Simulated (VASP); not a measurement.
# PdPt3S8 (P-3m1) in VASP: further runs

The runs below take PdPt3S8 through single point, with PBE, PBE+U.

All numbers are computed with VASP 6.6.1; they aren't measurements. Logs are shortened: lines on timing, memory, paths and dates and some standing lists are left out, and cuts for length are marked.

### Step 1. The cell of the first run

The structure is trigonal, space group P-3m1 (No. 164). Conventional cell: a = 7.144 Å, b = 7.144 Å, c = 6.460 Å, α = 90.00°, β = 90.00°, γ = 120.00°. Pd (site symmetry -3m) has 6 S at 2.41 Å within 3.2 Å. Within 3.2 Å of Pt (site symmetry 2/m) lie 6 S at 2.40 Å. Within 3.2 Å of S (site symmetry 3m) lie 3 Pt at 2.40 Å. Within 3.2 Å of S (site symmetry m) lie 2 Pt at 2.40 Å and 1 Pd at 2.41 Å.

### Step 2. Single point, PBE

INCAR

```
SYSTEM = PdPt3S8
  ALGO = Normal
  EDIFF = 1E-6
  ENCUT = 520
  GGA = PE
  ISIF = 2
  ISMEAR = 0
  LASPH = .TRUE.
  LCHARG = .TRUE.
  LELF = .TRUE.
  LREAL = .FALSE.
  LVHAR = .TRUE.
  LWAVE = .FALSE.
  NBANDS = 56
  NELM = 100
  PREC = Accurate
  SIGMA = 0.02
```

KPOINTS

```
k-points
0
G
  6 6 4
  0 0 0
```

POSCAR

```
PdPt3S8
1.0
    7.1443837916      0.0000000000      0.0000000000
   -3.5721918958      6.1872178579      0.0000000000
    0.0000000000      0.0000000000      6.4599378771
Pd Pt S
1 3 8
Direct
    0.0000000000      0.0000000000      0.0000000000
    0.0000000000      0.5000000000      0.0000000000
    0.5000000000      0.5000000000      0.0000000000
    0.5000000000      0.0000000000      0.0000000000
    0.3333333333      0.6666666667      0.8095095590
    0.3342442979      0.1671221490      0.8095150566
    0.8328778510      0.6657557021      0.8095150566
    0.8328778510      0.1671221490      0.8095150566
    0.1671221490      0.8328778510      0.1904849434
    0.1671221490      0.3342442979      0.1904849434
    0.6657557021      0.8328778510      0.1904849434
    0.6666666667      0.3333333333      0.1904904410
```

Potentials or basis: VASP PAW PBE potentials, release 64 (Pd, Pt, S).

Command:

```
cat potpaw_PBE.64/Pd/POTCAR potpaw_PBE.64/Pt/POTCAR potpaw_PBE.64/S/POTCAR > POTCAR
mpirun -np 1 vasp_std > vasp.out
```

OUTCAR:

```text
SYSTEM = PdPt3S8
   EDIFF = 1E-6
   ENCUT = 520
   GGA = PE
   ISIF = 2
   ISMEAR = 0
   LASPH = .TRUE.
   LREAL = .FALSE.
   NELM = 100
   PREC = Accurate

 ion  position               nearest neighbor table
   1  0.000  0.000  0.000-   7 2.41  10 2.41   6 2.41  11 2.41   8 2.41   9 2.41
   2  0.000  0.500  0.000-   8 2.40   9 2.40   7 2.40  10 2.40   5 2.40  12 2.40
   3  0.500  0.500  0.000-   6 2.40  11 2.40  10 2.40   7 2.40   5 2.40  12 2.40
   4  0.500  0.000  0.000-   8 2.40   9 2.40   6 2.40  11 2.40   5 2.40  12 2.40
   5  0.333  0.667  0.810-   4 2.40   2 2.40   3 2.40
   6  0.334  0.167  0.810-   3 2.40   4 2.40   1 2.41
   7  0.833  0.666  0.810-   3 2.40   2 2.40   1 2.41
   8  0.833  0.167  0.810-   2 2.40   4 2.40   1 2.41
   9  0.167  0.833  0.190-   2 2.40   4 2.40   1 2.41
  10  0.167  0.334  0.190-   3 2.40   2 2.40   1 2.41
  11  0.666  0.833  0.190-   3 2.40   4 2.40   1 2.41
  12  0.667  0.333  0.190-   4 2.40   2 2.40   3 2.40

  LATTYP: Found a hexagonal cell.
 ALAT       =     7.1443837916
 C/A-ratio  =     0.9041980478

  Lattice vectors:

 A1 = (   7.1443837916,   0.0000000000,   0.0000000000)
 A2 = (  -3.5721918958,   6.1872178579,   0.0000000000)
 A3 = (   0.0000000000,   0.0000000000,   6.4599378771)

Analysis of symmetry for initial positions (statically):
=====================================================================
 Subroutine PRICEL returns:
 Original cell was already a primitive cell.

 Routine SETGRP: Setting up the symmetry group for a
 hexagonal supercell.

 Subroutine GETGRP returns: Found 12 space group operations
 (whereof 12 operations were pure point group operations)
 out of a pool of 24 trial point group operations.

The static configuration has the point symmetry D_3d.

Analysis of symmetry for dynamics (positions and initial velocities):
=====================================================================
 Subroutine PRICEL returns:
 Original cell was already a primitive cell.

 Routine SETGRP: Setting up the symmetry group for a
 hexagonal supercell.

 Subroutine GETGRP returns: Found 12 space group operations
 (whereof 12 operations were pure point group operations)
 out of a pool of 24 trial point group operations.

The dynamic configuration has the point symmetry D_3d.

 Subroutine INISYM returns: Found 12 space group operations
 (whereof 12 operations are pure point group operations),
 and found     1 'primitive' translations

----------------------------------------------------------------------------------------

                                     Primitive cell

  volume of cell :     285.5542

  direct lattice vectors                    reciprocal lattice vectors
     7.144383792  0.000000000  0.000000000     0.139970084  0.080811766  0.000000000
    -3.572191896  6.187217858  0.000000000     0.000000000  0.161623531  0.000000000
     0.000000000  0.000000000  6.459937877     0.000000000  0.000000000  0.154800250

  length of vectors
     7.144383792  7.144383792  6.459937877     0.161623531  0.161623531  0.154800250

  position of ions in fractional coordinates (direct lattice)
     0.000000000  0.000000000  0.000000000
     0.000000000  0.500000000  0.000000000
     0.500000000  0.500000000  0.000000000
     0.500000000  0.000000000  0.000000000
     0.333333333  0.666666667  0.809509559
     0.334244298  0.167122149  0.809515057
     0.832877851  0.665755702  0.809515057
     0.832877851  0.167122149  0.809515057
     0.167122149  0.832877851  0.190484943
     0.167122149  0.334244298  0.190484943
     0.665755702  0.832877851  0.190484943
     0.666666667  0.333333333  0.190490441

  ion indices of the primitive-cell ions
   primitive index   ion index
                 1           1
                 2           2
                 3           3
                 4           4
                 5           5
                 6           6
                 7           7
                 8           8
                 9           9
                10          10
                11          11
                12          12

----------------------------------------------------------------------------------------

 KPOINTS: k-points

Automatic generation of k-mesh.
 Grid dimensions read from file:
 generate k-points for:    6    6    4

 Generating k-lattice:

  Cartesian coordinates                     Fractional coordinates (reciprocal lattice)
     0.023328347  0.013468628  0.000000000     0.166666667  0.000000000  0.000000000
     0.000000000  0.026937255  0.000000000     0.000000000  0.166666667  0.000000000
     0.000000000  0.000000000  0.038700063     0.000000000  0.000000000  0.250000000

  Length of vectors
     0.026937255  0.026937255  0.038700063

  Shift w.r.t. Gamma in fractional coordinates (k-lattice)
     0.000000000  0.000000000  0.000000000

 Subroutine IBZKPT returns following result:
 ===========================================

 Found     24 irreducible k-points:

 Following reciprocal coordinates:
            Coordinates               Weight
  0.000000  0.000000  0.000000      1.000000
  0.166667 -0.000000  0.000000      6.000000
  0.333333  0.000000  0.000000      6.000000
  0.500000 -0.000000  0.000000      3.000000
  0.166667  0.166667  0.000000      6.000000
  0.333333  0.166667  0.000000     12.000000
[... 16 lines left out ...]
  0.333333  0.166667  0.500000     12.000000
  0.333333  0.333333  0.500000      2.000000
   k-points           NKPTS =     24   k-points in BZ     NKDIM =     24   number of bands    NBANDS=     56
   number of dos      NEDOS =    301   number of ions     NIONS =     12
   total plane-waves  NPLWV = 139968
   dimension x,y,z NGX =    54 NGY =   54 NGZ =   48
   dimension x,y,z NGXF=   108 NGYF=  108 NGZF=   96
   ions per type =               1   3   8
   NGX,Y,Z   is equivalent  to a cutoff of  12.57, 12.57, 12.35 a.u.
   NGXF,Y,Z  is equivalent  to a cutoff of  25.13, 25.13, 24.71 a.u.
 SYSTEM =  PdPt3S8
   PREC   = accura    normal or accurate (medium, high low for compatibility)
   ISTART =      0    job   : 0-new  1-cont  2-samecut
   ICHARG =      2    charge: 1-file 2-atom 10-const
   ISPIN  =      1    spin polarized calculation?
   LNONCOLLINEAR =      F non collinear calculations
   LSORBIT =      F    spin-orbit coupling
   LASPH  =      T    aspherical Exc in radial PAW
   ENCUT  =  520.0 eV  38.22 Ry    6.18 a.u.  13.28 13.28 12.01*2*pi/ulx,y,z
   NELM   =    100;   NELMIN=  2; NELMDL= -5     # of ELM steps
   EDIFF  = 0.1E-05   stopping-criterion for ELM
   LREAL  =      F    real-space projection
   EDIFFG = 0.1E-04   stopping-criterion for IOM
   NSW    =      0    number of steps for IOM
   IBRION =     -1    ionic relax: 0-MD 1-quasi-New 2-CG
   NFREE  =      0    steps in history (QN), initial steepest desc. (CG)
   ISIF   =      2    stress and relaxation
   ISYM   =      2    0-nonsym 1-usesym 2-fastsym
   POTIM  = 0.5000    time-step for ionic-motion
   TEBEG  =    0.0;   TEEND  =   0.0 temperature during run
   PSTRESS=    0.0 pullay stress
   NELECT =      88.0000    total number of electrons
   NUPDOWN=      -1.0000    fix difference up-down
   EMIN   =  10.00;   EMAX   =-10.00  energy-range for DOS
   EFERMI =   0.00;   METHOD = LEGACY
   ISMEAR =     0;   SIGMA  =   0.02  broadening in eV -4-tet -1-fermi 0-gaus
   EFERMI_NEDOS =   21; number of points for ismear=-14 and -15
   IALGO  =     38    algorithm
   IMIX   =      4    mixing-type and parameters
     AMIX     =   0.40;   BMIX     =  1.00
     AMIX_MAG =   1.60;   BMIX_MAG =  1.00
  volume/ion in A,a.u.               =      23.80       160.58
  Fermi-wavevector in a.u.,A,eV,Ry     =   1.105791  2.089641 16.636834  1.222773
  Thomas-Fermi vector in A             =   2.242283
   LORBIT       =      0    0 simple, 1 ext, 2 COOP (PROOUT), +10 PAW based schemes
   GGA     = PE    functional components
   LHFCALC =     F    Hartree Fock is set to
   AEXX    =    0.0000 exact exchange contribution
   IVDW    =     0    specifies the selected vdW correction
   LEPSILON=     F    determine dielectric tensor
   LRPA    =     F    only Hartree local field effects (RPA)
 non-spin polarized calculation
 Gauss-broadening in eV      SIGMA  =   0.02
  energy-cutoff  :      520.00
  volume of cell :      285.55
 maximum number of plane-waves:      7740
 NGX is ok and might be reduce to    54
   NGX = 27   NGY = 27   NGZ = 25

 number of electron      88.0000000 magnetization

 Free energy of the ion-electron system (eV)
  ---------------------------------------------------
  ext. energy  EPLUGINS =         0.00000000
  ---------------------------------------------------
  free energy    TOTEN  =       -60.39068396 eV

  energy without entropy =      -60.39068396  energy(sigma->0) =      -60.39068396

 E-fermi :   3.2273     XC(G=0):  -8.9119

 val. band max:        3.1258477658   @ k =   0.3333   0.3333   0.0000
 cond. band min:       4.2127689632   @ k =   0.5000  -0.0000   0.2500
 fundamental gap:      1.0869211974
 Fermi energy:         3.2272689991

 k-point     1 :       0.0000    0.0000    0.0000
  band No.  band energies     occupation
      1     -10.8913      2.00000
      2      -9.3394      2.00000
      3      -9.2888      2.00000
      4      -9.2888      2.00000
      5      -9.0745      2.00000
      6      -8.9921      2.00000
[... 48 lines left out ...]
     55       8.5566      0.00000
     56       9.1027      0.00000

 k-point     2 :       0.1667   -0.0000    0.0000
  band No.  band energies     occupation
      1     -10.8100      2.00000
      2      -9.4477      2.00000
      3      -9.3258      2.00000
      4      -9.3003      2.00000
      5      -9.0608      2.00000
      6      -8.9863      2.00000
[... 48 lines left out ...]
     55       8.7552      0.00000
     56       9.4602      0.00000

 k-point     3 :       0.3333    0.0000    0.0000
  band No.  band energies     occupation
      1     -10.5777      2.00000
      2      -9.7947      2.00000
      3      -9.3220      2.00000
      4      -9.3193      2.00000
      5      -9.0665      2.00000
      6      -8.9711      2.00000
[... 1172 lines left out ...]
 k-point    23 :       0.3333    0.1667    0.5000
  band No.  band energies     occupation
      1     -10.3417      2.00000
      2      -9.9331      2.00000
      3      -9.5996      2.00000
      4      -9.1388      2.00000
      5      -9.0738      2.00000
      6      -8.9686      2.00000
[... 48 lines left out ...]
     55       9.8679      0.00000
     56      10.2441      0.00000

 k-point    24 :       0.3333    0.3333    0.5000
  band No.  band energies     occupation
      1     -10.0643      2.00000
      2     -10.0643      2.00000
      3      -9.8422      2.00000
      4      -9.0750      2.00000
      5      -9.0750      2.00000
      6      -8.9544      2.00000
[... 48 lines left out ...]
     55      10.0724      0.00000
     56      10.3540      0.00000

------------------------ aborting loop because EDIFF is reached ----------------------------------------

  FORCE on cell =-STRESS in cart. coord.  units (eV):
  Direction    XX          YY          ZZ          XY          YZ          ZX
  --------------------------------------------------------------------------------------
  -------------------------------------------------------------------------------------
  Total       -0.6869086     -0.6869086     -0.4376345      0.0000000      0.0000000     -0.0000000
  in kB       -3.8540828     -3.8540828     -2.4554642      0.0000000      0.0000000     -0.0000000
  external PRESSURE =      -3.3878766 kB  Pullay stress =       0.0000000 kB

 VOLUME and BASIS-vectors are now :
 -----------------------------------------------------------------------------
  energy-cutoff  :      520.00
  volume of cell :      285.55
      direct lattice vectors                 reciprocal lattice vectors
     7.144383792  0.000000000  0.000000000     0.139970084  0.080811766  0.000000000
    -3.572191896  6.187217858  0.000000000     0.000000000  0.161623531  0.000000000
     0.000000000  0.000000000  6.459937877     0.000000000  0.000000000  0.154800250

 POSITION                                       TOTAL-FORCE (eV/Angst)
 -----------------------------------------------------------------------------------
      0.00000      0.00000      0.00000         0.000000     -0.000000      0.000000
     -1.78610      3.09361      0.00000         0.000000     -0.000000      0.000000
      1.78610      3.09361      0.00000         0.000000     -0.000000      0.000000
      3.57219      0.00000      0.00000         0.000000     -0.000000      0.000000
     -0.00000      4.12481      5.22938         0.000000     -0.000000      0.036950
      1.79098      1.03402      5.22942         0.008181      0.004723      0.033631
      3.57219      4.11918      5.22942         0.000000     -0.009447      0.033631
      5.35341      1.03402      5.22942        -0.008181      0.004723      0.033631
     -1.78121      5.15320      1.23052         0.008181     -0.004723     -0.033631
      0.00000      2.06804      1.23052         0.000000      0.009447     -0.033631
      1.78121      5.15320      1.23052        -0.008181     -0.004723     -0.033631
      3.57219      2.06241      1.23056         0.000000     -0.000000     -0.036950
 -----------------------------------------------------------------------------------
    total drift:                               -0.000000      0.000000     -0.000000

  FREE ENERGIE OF THE ION-ELECTRON SYSTEM (eV)
  ---------------------------------------------------
  free  energy   TOTEN  =       -60.3906839597 eV

  energy  without entropy=      -60.3906839597  energy(sigma->0) =      -60.39068396
```

It took 3.6 min on 1 thread of AMD EPYC 9R45 (Zen 5), shared host; peak memory 0.55 GiB.

Results:

* Free energy: -60.3907 eV
* Pressure: -0.3 GPa
* Largest force: 0.037 eV/Å
* Band gap on the k mesh: 1.09 eV, indirect (least direct gap 1.21 eV)

Forces on the atoms (eV/Å):
```
Pd   0.000  0.000  0.000
Pt   0.000  0.000  0.000
Pt   0.000  0.000  0.000
Pt   0.000  0.000  0.000
S    0.000  0.000  0.037
S    0.008  0.005  0.034
S    0.000 -0.009  0.034
S   -0.008  0.005  0.034
S    0.008 -0.005 -0.034
S    0.000  0.009 -0.034
S   -0.008 -0.005 -0.034
S    0.000  0.000 -0.037
```

Caveat: spin-orbit coupling is left out, which moves the levels of the heavy elements; this functional lacks dispersion, which binds the layers, so the pressure and a relaxed spacing across them are unreliable. A k mesh can miss the band edges.

(Continued in part 2 of 2.)
